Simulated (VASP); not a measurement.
# Cu (P6_3/mmc) in VASP: notebook

Runs on Cu. Level: r2SCAN. Tasks: single point.

All numbers are computed with VASP 6.6.1; they aren't measurements. Logs are shortened: lines on timing, memory, paths and dates and some standing lists are left out, and cuts for length are marked.

### 1 The cell of the first run

Symmetry: P6_3/mmc, No. 194, hexagonal system. The conventional cell has a = 2.546 Å, b = 2.546 Å, c = 4.096 Å, α = 90.00°, β = 90.00°, γ = 120.00°. Cu (site symmetry -6m2) has 12 Cu at 2.52 to 2.55 Å within 3.3 Å.

### 2 Single point, r2SCAN

Input file POSCAR:

```
Cu
1.0
    2.5457460316      0.0000000000      0.0000000000
   -1.2728730158      2.2046807350      0.0000000000
    0.0000000000      0.0000000000      4.0963854543
Cu
2
Direct
    0.3333333333      0.6666666667      0.2500000000
    0.6666666667      0.3333333333      0.7500000000
```

Input file INCAR.step1:

```
SYSTEM = Cu
ALGO     = Normal         ! electronic algorithm
EDIFF    = 1E-4           ! SCF threshold, eV
ENCUT    = 520            ! plane-wave cutoff, eV
GGA      = PE             ! functional
ISMEAR   = 0              ! smearing method
LASPH    = .TRUE.         ! aspherical terms in the spheres
LCHARG   = .FALSE.        ! write CHGCAR
LREAL    = .FALSE.        ! projectors in reciprocal space
LWAVE    = .TRUE.         ! write WAVECAR
NBANDS   = 18             ! bands
NELM     = 100            ! most SCF steps
PREC     = Accurate       ! precision mode
SIGMA    = 0.1            ! smearing width, eV
```

Input file INCAR.step2:

```
SYSTEM = Cu
ALGO     = Normal         ! electronic algorithm
EDIFF    = 1E-7           ! SCF threshold, eV
ENCUT    = 520            ! plane-wave cutoff, eV
ISIF     = 2              ! what is computed and relaxed
ISMEAR   = 0              ! smearing method
ISTART   = 1            
LASPH    = .TRUE.         ! aspherical terms in the spheres
LCHARG   = .FALSE.        ! write CHGCAR
LMIXTAU  = .TRUE.       
LREAL    = .FALSE.        ! projectors in reciprocal space
LWAVE    = .FALSE.        ! write WAVECAR
METAGGA  = R2SCAN         ! meta-GGA
NBANDS   = 18             ! bands
NELM     = 100            ! most SCF steps
PREC     = Accurate       ! precision mode
SIGMA    = 0.1            ! smearing width, eV
```

Input file KPOINTS:

```
k-points
0
G
  6 6 4
  0 0 0
```

Potentials or basis: VASP PAW PBE potentials, release 64 (Cu).

Run with:

```console
$ cat potpaw_PBE.64/Cu/POTCAR > POTCAR
$ cp INCAR.step1 INCAR
$ mpirun -np 1 vasp_std > vasp.out
$ cp INCAR.step2 INCAR
$ mpirun -np 1 vasp_std > vasp.out
```

OUTCAR:

```text
SYSTEM = Cu
   EDIFF = 1E-7
   ENCUT = 520
   ISIF = 2
   ISMEAR = 0
   ISTART = 1
   LASPH = .TRUE.
   LREAL = .FALSE.
   METAGGA = R2SCAN
   NELM = 100
   PREC = Accurate

 ion  position               nearest neighbor table
   1  0.333  0.667  0.250-   2 2.52   2 2.52   2 2.52   2 2.52   2 2.52   2 2.52
   2  0.667  0.333  0.750-   1 2.52   1 2.52   1 2.52   1 2.52   1 2.52   1 2.52

  LATTYP: Found a hexagonal cell.
 ALAT       =     2.5457460316
 C/A-ratio  =     1.6091100225

  Lattice vectors:

 A1 = (   2.5457460316,   0.0000000000,   0.0000000000)
 A2 = (  -1.2728730158,   2.2046807350,   0.0000000000)
 A3 = (   0.0000000000,   0.0000000000,   4.0963854543)

Analysis of symmetry for initial positions (statically):
=====================================================================
 Subroutine PRICEL returns:
 Original cell was already a primitive cell.

 Routine SETGRP: Setting up the symmetry group for a
 hexagonal supercell.

 Subroutine GETGRP returns: Found 24 space group operations
 (whereof 12 operations were pure point group operations)
 out of a pool of 24 trial point group operations.

The static configuration has the point symmetry D_3d.
 The point group associated with its full space group is D_6h.

Analysis of symmetry for dynamics (positions and initial velocities):
=====================================================================
 Subroutine PRICEL returns:
 Original cell was already a primitive cell.

 Routine SETGRP: Setting up the symmetry group for a
 hexagonal supercell.

 Subroutine GETGRP returns: Found 24 space group operations
 (whereof 12 operations were pure point group operations)
 out of a pool of 24 trial point group operations.

The dynamic configuration has the point symmetry D_3d.
 The point group associated with its full space group is D_6h.

 Subroutine INISYM returns: Found 24 space group operations
 (whereof 12 operations are pure point group operations),
 and found     1 'primitive' translations

----------------------------------------------------------------------------------------

                                     Primitive cell

  volume of cell :      22.9912

  direct lattice vectors                    reciprocal lattice vectors
     2.545746032  0.000000000  0.000000000     0.392812161  0.226790207  0.000000000
    -1.272873016  2.204680735  0.000000000     0.000000000  0.453580414  0.000000000
     0.000000000  0.000000000  4.096385454     0.000000000  0.000000000  0.244117652

  length of vectors
     2.545746032  2.545746032  4.096385454     0.453580414  0.453580414  0.244117652

  position of ions in fractional coordinates (direct lattice)
     0.333333333  0.666666667  0.250000000
     0.666666667  0.333333333  0.750000000

  ion indices of the primitive-cell ions
   primitive index   ion index
                 1           1
                 2           2

----------------------------------------------------------------------------------------

 KPOINTS: k-points

Automatic generation of k-mesh.
 Grid dimensions read from file:
 generate k-points for:    6    6    4

 Generating k-lattice:

  Cartesian coordinates                     Fractional coordinates (reciprocal lattice)
     0.065468693  0.037798368  0.000000000     0.166666667  0.000000000  0.000000000
     0.000000000  0.075596736  0.000000000     0.000000000  0.166666667  0.000000000
     0.000000000  0.000000000  0.061029413     0.000000000  0.000000000  0.250000000

  Length of vectors
     0.075596736  0.075596736  0.061029413

  Shift w.r.t. Gamma in fractional coordinates (k-lattice)
     0.000000000  0.000000000  0.000000000

 Subroutine IBZKPT returns following result:
 ===========================================

 Found     21 irreducible k-points:

 Following reciprocal coordinates:
            Coordinates               Weight
  0.000000  0.000000  0.000000      1.000000
  0.166667 -0.000000  0.000000      6.000000
  0.333333 -0.000000  0.000000      6.000000
  0.500000 -0.000000  0.000000      3.000000
  0.166667  0.166667  0.000000      6.000000
  0.333333  0.166667  0.000000     12.000000
[... 13 lines left out ...]
  0.333333  0.166667  0.500000     12.000000
  0.333333  0.333333  0.500000      2.000000
   k-points           NKPTS =     21   k-points in BZ     NKDIM =     21   number of bands    NBANDS=     18
   number of dos      NEDOS =    301   number of ions     NIONS =      2
   total plane-waves  NPLWV =  12000
   dimension x,y,z NGX =    20 NGY =   20 NGZ =   30
   dimension x,y,z NGXF=    40 NGYF=   40 NGZF=   60
   ions per type =               2
   NGX,Y,Z   is equivalent  to a cutoff of  13.06, 13.06, 12.18 a.u.
   NGXF,Y,Z  is equivalent  to a cutoff of  26.12, 26.12, 24.35 a.u.
 SYSTEM =  Cu
   PREC   = accura    normal or accurate (medium, high low for compatibility)
   ISTART =      1    job   : 0-new  1-cont  2-samecut
   ICHARG =      0    charge: 1-file 2-atom 10-const
   ISPIN  =      1    spin polarized calculation?
   LNONCOLLINEAR =      F non collinear calculations
   LSORBIT =      F    spin-orbit coupling
   LASPH  =      T    aspherical Exc in radial PAW
   ENCUT  =  520.0 eV  38.22 Ry    6.18 a.u.   4.73  4.73  7.62*2*pi/ulx,y,z
   NELM   =    100;   NELMIN=  2; NELMDL=  0     # of ELM steps
   EDIFF  = 0.1E-06   stopping-criterion for ELM
   LREAL  =      F    real-space projection
   EDIFFG = 0.1E-05   stopping-criterion for IOM
   NSW    =      0    number of steps for IOM
   IBRION =     -1    ionic relax: 0-MD 1-quasi-New 2-CG
   NFREE  =      0    steps in history (QN), initial steepest desc. (CG)
   ISIF   =      2    stress and relaxation
   ISYM   =      2    0-nonsym 1-usesym 2-fastsym
   POTIM  = 0.5000    time-step for ionic-motion
   TEBEG  =    0.0;   TEEND  =   0.0 temperature during run
   PSTRESS=    0.0 pullay stress
   NELECT =      22.0000    total number of electrons
   NUPDOWN=      -1.0000    fix difference up-down
   EMIN   =  10.00;   EMAX   =-10.00  energy-range for DOS
   EFERMI =   0.00;   METHOD = LEGACY
   ISMEAR =     0;   SIGMA  =   0.10  broadening in eV -4-tet -1-fermi 0-gaus
   EFERMI_NEDOS =   21; number of points for ismear=-14 and -15
   IALGO  =     38    algorithm
   IMIX   =      4    mixing-type and parameters
     AMIX     =   0.40;   BMIX     =  1.00
     AMIX_MAG =   1.60;   BMIX_MAG =  1.00
  volume/ion in A,a.u.               =      11.50        77.58
  Fermi-wavevector in a.u.,A,eV,Ry     =   1.613226  3.048555 35.409133  2.602498
  Thomas-Fermi vector in A             =   2.708329
   LORBIT       =      0    0 simple, 1 ext, 2 COOP (PROOUT), +10 PAW based schemes
   METAGGA = R2SCAN    functional components
   LHFCALC =     F    Hartree Fock is set to
   AEXX    =    0.0000 exact exchange contribution
   IVDW    =     0    specifies the selected vdW correction
   LEPSILON=     F    determine dielectric tensor
   LRPA    =     F    only Hartree local field effects (RPA)
 non-spin polarized calculation
 Gauss-broadening in eV      SIGMA  =   0.10
  energy-cutoff  :      520.00
  volume of cell :       22.99
 maximum number of plane-waves:       640
 NGX is ok and might be reduce to    20
   NGX =  9   NGY =  9   NGZ = 15

 number of electron      21.9999970 magnetization

 Free energy of the ion-electron system (eV)
  ---------------------------------------------------
  ext. energy  EPLUGINS =         0.00000000
  ---------------------------------------------------
  free energy    TOTEN  =       -21.57969489 eV

  energy without entropy =      -21.56969063  energy(sigma->0) =      -21.57469276

 E-fermi :   7.5876     XC(G=0): -13.9270

 val. band max:        7.5549354678   @ k =   0.3333   0.1667   0.2500
 cond. band min:       7.6767890338   @ k =   0.5000  -0.0000   0.0000
 fundamental gap:      0.1218535660
 Fermi energy:         7.5876279728

 k-point     1 :       0.0000    0.0000    0.0000
  band No.  band energies     occupation
      1      -2.1494      2.00000
      2       2.3679      2.00000
      3       4.5595      2.00000
      4       4.5667      2.00000
      5       4.5669      2.00000
      6       4.7993      2.00000
[... 10 lines left out ...]
     17      32.2555      0.00000
     18      32.2556      0.00000

 k-point     2 :       0.1667   -0.0000    0.0000
  band No.  band energies     occupation
      1      -1.2249      2.00000
      2       2.8189      2.00000
      3       4.1798      2.00000
      4       4.3611      2.00000
      5       4.6377      2.00000
      6       4.8596      2.00000
[... 10 lines left out ...]
     17      30.5442      0.00000
     18      32.5889      0.00000

 k-point     3 :       0.3333   -0.0000    0.0000
  band No.  band energies     occupation
      1       1.1538      2.00000
      2       3.1125      2.00000
      3       3.4024      2.00000
      4       4.0514      2.00000
      5       4.5624      2.00000
      6       4.6506      2.00000
[... 10 lines left out ...]
     17      24.2074      0.00000
     18      28.1953      0.00000

 k-point     4 :       0.5000   -0.0000    0.0000
  band No.  band energies     occupation
      1       2.6064      2.00000
      2       2.8631      2.00000
      3       3.0973      2.00000
      4       4.4308      2.00000
      5       4.4497      2.00000
      6       4.6052      2.00000
[... 312 lines left out ...]
      4       3.8978      2.00000
      5       4.2936      2.00000
      6       4.2936      2.00000
[... 10 lines left out ...]
     17      24.0232      0.00000
     18      24.0232      0.00000

 k-point    20 :       0.3333    0.1667    0.5000
  band No.  band energies     occupation
      1       2.8770      2.00000
      2       2.8770      2.00000
      3       3.8418      2.00000
      4       3.8418      2.00000
      5       4.5656      2.00000
      6       4.5656      2.00000
[... 10 lines left out ...]
     17      26.6618      0.00000
     18      26.6618      0.00000

 k-point    21 :       0.3333    0.3333    0.5000
  band No.  band energies     occupation
      1       3.5510      2.00000
      2       3.5510      2.00000
      3       3.6543      2.00000
      4       3.6543      2.00000
      5       4.2183      2.00000
      6       4.2183      2.00000
[... 10 lines left out ...]
     17      29.5672      0.00000
     18      29.5672      0.00000

------------------------ aborting loop because EDIFF is reached ----------------------------------------

  FORCE on cell =-STRESS in cart. coord.  units (eV):
  Direction    XX          YY          ZZ          XY          YZ          ZX
  --------------------------------------------------------------------------------------
  -------------------------------------------------------------------------------------
  Total        0.0876759      0.0876759      0.0611203      0.0000000     -0.0000000      0.0000000
  in kB        6.1098314      6.1098314      4.2592662      0.0000000     -0.0000000      0.0000000
  external PRESSURE =       5.4929764 kB  Pullay stress =       0.0000000 kB

 VOLUME and BASIS-vectors are now :
 -----------------------------------------------------------------------------
  energy-cutoff  :      520.00
  volume of cell :       22.99
      direct lattice vectors                 reciprocal lattice vectors
     2.545746032  0.000000000  0.000000000     0.392812161  0.226790207  0.000000000
    -1.272873016  2.204680735  0.000000000     0.000000000  0.453580414  0.000000000
     0.000000000  0.000000000  4.096385454     0.000000000  0.000000000  0.244117652

 POSITION                                       TOTAL-FORCE (eV/Angst)
 -----------------------------------------------------------------------------------
     -0.00000      1.46979      1.02410        -0.000000     -0.000000      0.000000
      1.27287      0.73489      3.07229         0.000000      0.000000      0.000000
 -----------------------------------------------------------------------------------
    total drift:                               -0.000000      0.000000     -0.000000

  FREE ENERGIE OF THE ION-ELECTRON SYSTEM (eV)
  ---------------------------------------------------
  free  energy   TOTEN  =       -21.5796948910 eV

  energy  without entropy=      -21.5696906308  energy(sigma->0) =      -21.57469276
```

Wall time 41 s (1 thread of Intel Xeon 6975P-C, shared host); peak memory 0.13 GiB.

What came out:

| Quantity | Value |
| --- | --- |
| Free energy | -21.5797 eV |
| Pressure | 0.5 GPa |
| Band gap on the k mesh | zero (band 11 reaches 11.93 eV, above the bottom of band 12 at 5.64 eV) |

Stress tensor (GPa, compression positive):
```
0.61 0.00 0.00
0.00 0.61 0.00
0.00 0.00 0.43
```

Levels at points of the mesh, in eV from the Fermi level:
```tsv
k point	band 9	band 10	band 11	band 12	band 13	band 14
(0.00, 0.00, 0.00)	-2.55	-1.72	-1.72	-0.84	4.48	22.31
(0.50, 0.00, 0.00)	-1.56	-1.53	0.09	1.79	8.46	9.02
(0.00, 0.00, 0.50)	-1.95	-1.95	-1.95	-1.95	13.77	13.77
(0.50, 0.00, 0.50)	-1.57	-1.57	0.62	0.62	5.35	5.35
```

Caveat: the k points lie up to 0.47 Å⁻¹ apart; the PAW data sets were made with another functional, which shifts forces and pressure a little.

### 3 Single point, r2SCAN

This run uses another cell than the first one, of 22.31 Å³/atom, 1.940 times its volume.

Input file POSCAR:

```
Cu
1.0
    3.1515585645      0.0000000000      0.0000000000
   -1.5757792823      2.7293297784      0.0000000000
    0.0000000000      0.0000000000      5.1864322715
Cu
2
Direct
    0.3333333333      0.6666666667      0.2500000000
    0.6666666667      0.3333333333      0.7500000000
```

Input file INCAR.step1:

```
PREC = Accurate ; ENCUT = 520
ISMEAR = 0 ; SIGMA = 0.1
LREAL = False ; LASPH = True
NELM = 100 ; NBANDS = 18
GGA = PE ; ALGO = Normal
EDIFF = 1E-4 ; LWAVE = True
LCHARG = False
```

Input file INCAR.step2:

```
PREC = Accurate ; ENCUT = 520
EDIFF = 1E-7 ; ISMEAR = 0
SIGMA = 0.1 ; LREAL = False
LASPH = True ; NELM = 100
ALGO = Normal ; ISIF = 2
LWAVE = False ; LCHARG = False
METAGGA = R2SCAN ; LMIXTAU = True
NBANDS = 18 ; ISTART = 1
```

Input file KPOINTS:

```
regular mesh
0
Gamma
  6 6 4
```

Potentials or basis: VASP PAW PBE potentials, release 64 (Cu).

Run with:

```console
$ cat potpaw_PBE.64/Cu/POTCAR > POTCAR
$ cp INCAR.step1 INCAR
$ mpirun -np 1 vasp_std > vasp.out
$ cp INCAR.step2 INCAR
$ mpirun -np 1 vasp_std > vasp.out
```

Wall time 58 s (1 thread of Intel Xeon 6975P-C, shared host); peak memory 0.17 GiB.

It converged, with:

- Free energy: -19.0421 eV
- Pressure: -19.1 GPa
- Band gap on the k mesh: zero (band 11 reaches 5.02 eV, above the bottom of band 12 at 0.40 eV)

Stress tensor (GPa, compression positive):
```
-18.37   0.00   0.00
  0.00 -18.37   0.00
  0.00   0.00 -20.61
```

Levels at points of the mesh, in eV from the Fermi level:
```
           k point  band 8  band 9  band 10  band 11  band 12  band 13  band 14  band 15
(0.00, 0.00, 0.00)   -1.54   -1.54    -1.27    -1.27     0.52     1.56    14.60    14.60
(0.50, 0.00, 0.00)   -1.22   -1.22    -1.18     0.40     0.73     5.52     5.79     6.16
(0.00, 0.00, 0.50)   -1.73   -1.35    -1.35    -1.35    -1.35     8.40     8.40    15.78
(0.50, 0.00, 0.50)   -1.28   -1.19    -1.19     1.25     1.25     2.51     2.51    11.30
```

Caveat: the k points lie up to 0.38 Å⁻¹ apart; the PAW data sets were made with another functional, which shifts forces and pressure a little.
